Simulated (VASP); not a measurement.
GdO, 4 atoms in the cell. Symmetry: F-43m, No. 216, cubic system. The conventional cell has a = 5.400 Å, b = 5.400 Å, c = 5.400 Å, α = 90.00°, β = 90.00°, γ = 90.00°. Within 3.1 Å of Gd (site symmetry -43m) lie 4 O at 2.34 Å. Within 3.1 Å of O (site symmetry -43m) lie 4 Gd at 2.34 Å. 

* Program: VASP 6.6.1
* Task: single point
* Functional: PBE
* Potentials or basis: VASP PAW PBE potentials, release 64 (Gd, O)
* Cutoff: 520 eV
* k mesh: 10 × 10 × 10
* Occupations: fermi-dirac, width 0.1 eV
* Spin: collinear spin, ferromagnetic start
* Starting moments: [7.0, 7.0, 0.0, 0.0] μB
* Dipole correction: no
* Further INCAR settings: ALGO = Normal; EDIFF = 1e-06; NBANDS = 36

Potentials or basis: VASP PAW PBE potentials, release 64 (Gd, O).

Command:

```bash
$ cat potpaw_PBE.64/Gd/POTCAR potpaw_PBE.64/O/POTCAR > POTCAR
$ mpirun -np 1 vasp_std > vasp.out
```

Hardware: 1 thread of Oxide Virtual Turin-like Processor, with other jobs on the host.

Problem. How long does it take, and how much memory?

Solution. Wall time 30 min on 1 thread of Oxide Virtual Turin-like Processor, with other jobs on the host, peak memory 0.58 GiB. Counts: scf iterations 31, k points 116.
